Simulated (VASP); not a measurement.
A run of VASP 6.6.1 is set up as follows.

Contents of INCAR:

```
SYSTEM = CsC
PREC = Accurate
ENCUT = 600
EDIFF = 1E-6
ISMEAR = -1
SIGMA = 0.0223
LREAL = .False.
LASPH = .True.
NELM = 120
ALGO = Normal
ISIF = 2
LWAVE = .False.
LCHARG = .False.
GGA = PE
NBANDS = 14
GGA_COMPAT = .False.
```

File KPOINTS:

```
Automatic mesh
0
Gamma
  10 10 10
  0 0 0
```

The input POSCAR:

```
CsC
1.0
    0.0000000000      3.0106070000      3.0106070000
    3.0106070000      0.0000000000      3.0106070000
    3.0106070000      3.0106070000      0.0000000000
Cs C
1 1
Direct
    0.0000000000      0.0000000000      0.0000000000
    0.5000000000      0.5000000000      0.5000000000
```

Potentials or basis: VASP PAW PBE potentials, release 64 (Cs_sv, C).

Launch:

```bash
$ cat potpaw_PBE.64/Cs_sv/POTCAR potpaw_PBE.64/C/POTCAR > POTCAR
$ mpirun -np 1 vasp_std > vasp.out
```

(1) Predict the pressure.

(2) What does it give for the band gap on the k mesh?

## Answers

(1) 1.0 GPa.

(2) zero (an odd number of electrons rules out a gap without spin polarisation).

Caveat: spin-orbit coupling is left out, which moves the levels of the heavy elements; an odd number of electrons without spin polarisation forces a metal; a magnetic or distorted state may lie lower.

Cost: the PBE single point behind this (2 atoms in its input) needed 44 s (wall time) on one MPI rank of Intel Xeon 8481C. The host was shared, so the time is rough.
